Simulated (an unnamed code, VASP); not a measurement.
## Se: VASP beside the unnamed code

```
CELL_PARAMETERS angstrom
0.00000 3.24934 3.24934
3.24934 0.00000 3.24934
3.24934 3.24934 0.00000
ATOMIC_POSITIONS crystal
Se 0.12500 0.12500 0.12500
Se 0.87500 0.87500 0.87500
```

Alike in both runs: task single point; functional PBE; k mesh 10 × 10 × 10; occupations fermi-dirac, width 0.1 eV; no spin polarisation.

|  | VASP | unnamed code |
| --- | --- | --- |
| version | VASP 6.6.1 | unnamed code |
| potentials or method | VASP PAW PBE potentials, release 64 (Se) | plane waves (420 eV) with PAW, scalar-relativistic |
| plane-wave cutoff (eV) | 520 | 420 |
| valence electrons in the cell | 12 | 32 |

|  | VASP | unnamed code | unnamed code less VASP |
| --- | --- | --- | --- |
| pressure (GPa) | -2.5 | -2.5 | -0.01 |

VASP's potentials hold 12 valence electrons a cell and the unnamed code's 32, so a difference there can come from the potentials and not from the codes.

Time and hardware:

|  | VASP | unnamed code |
| --- | --- | --- |
| wall time | not given | 5.3 s |
| run on | 1 core | 1 thread |
| processor | Intel Xeon 8259CL | Intel Xeon Platinum 8259CL (Skylake/Cascade Lake) |
| launch command | `mpirun -np 1 vasp_std > vasp.out` | `dft run input.yaml --threads 1 --pin off --max-ram 3584MiB --backend cpu --events-out ev --progress --plain --runs-dir out` |

Each time is that of a single run on a shared host, so it is rough. A run may also have computed things that aren't shown. The unnamed code was a development build.
